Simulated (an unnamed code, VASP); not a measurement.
**Two plane-wave programs on PbS**

INCAR

```
PREC = Accurate ; ENCUT = 520
EDIFF = 1E-6 ; ISMEAR = -1
SIGMA = 0.05 ; LREAL = F
LASPH = T ; NELM = 100
ALGO = Normal ; ISIF = 2
LWAVE = F ; LCHARG = F
GGA = PE ; NBANDS = 28
```

KPOINTS

```
regular mesh
0
Gamma
  7 7 6
```

Contents of POSCAR:

```
PbS
1.0
    2.0374927668     -5.8689911821      0.0000000000
    2.0374927668      5.8689911821      0.0000000000
    0.0000000000      0.0000000000      4.1919633476
Pb S
2 2
Direct
    0.1305633500      0.8694366500      0.2500000000
    0.8694366500      0.1305633500      0.7500000000
    0.3547970900      0.6452029100      0.2500000000
    0.6452029100      0.3547970900      0.7500000000
```

File input.yaml:

```yaml
crystal:
  lattice:
    - [2.0374927668, -5.8689911821, 0.0]
    - [2.0374927668, 5.8689911821, 0.0]
    - [0.0, 0.0, 4.1919633476]
  atoms:
    - { symbol: Pb, position: [0.13056335, 0.86943665, 0.25] }
    - { symbol: Pb, position: [0.86943665, 0.13056335, 0.75] }
    - { symbol: S, position: [0.35479709, 0.64520291, 0.25] }
    - { symbol: S, position: [0.64520291, 0.35479709, 0.75] }
hamiltonian:
  xc: pbe
  pseudopotentials: { kind: paw, source: jth }
kpoints:
  mp_grid: { grid: [7, 7, 6] }
scf:
  occupations: { method: fermi_dirac, width: 0.05 }
output:
  forces: true
  stress: true
  eigenvalues: true
```

Alike in both runs: task single point; functional PBE; k mesh 7 × 7 × 6; occupations fermi-dirac, width 0.05 eV; no spin polarisation.

```csv
,VASP,unnamed code
version,VASP 6.6.1,unnamed code
potentials or method,"VASP PAW PBE potentials, release 64 (Pb_d, S)",JTH PAW
plane-wave cutoff (eV),520,1800
valence electrons in the cell,40,40
```

```csv
,VASP,unnamed code,unnamed code less VASP
gap on the k mesh at the Fermi level (eV),1.11,1.11,0.000
least direct gap on the mesh (eV),1.41,1.40,-0.003
pressure (GPa),4.9,5.1,+0.17
"traceless stress, the component that is largest in VASP (GPa)",0.20,0.24,+0.044
rms of the force components (eV/Å),0.245,0.255,+0.0094
```

Atom by atom the forces differ by 0.009 eV/Å (rms over components). The functional is the same, so the differences come from potentials, cutoffs and numerics.

Neither program's run includes spin-orbit coupling. Noted on the unnamed code's run: odd divisions of the mesh miss points on the zone boundary, where band edges often lie, so the gap on the mesh can be too wide.

Cost of the runs:

|  | VASP | unnamed code |
| --- | --- | --- |
| wall time | not given | 37 s |
| run on | 1 core | 2 threads |
| processor | AMD EPYC 9R45 (Zen 5) | Arm Neoverse V1 |
| launch command | `mpirun -np 1 vasp_std > vasp.out` | `dft run input.yaml --threads 2 --pin off --max-ram 5120MiB --backend cpu --events-out ev --progress --plain --runs-dir out` |

Each time is that of a single run on a shared host, so it is rough. A run may also have computed things that aren't shown. The unnamed code was a development build.
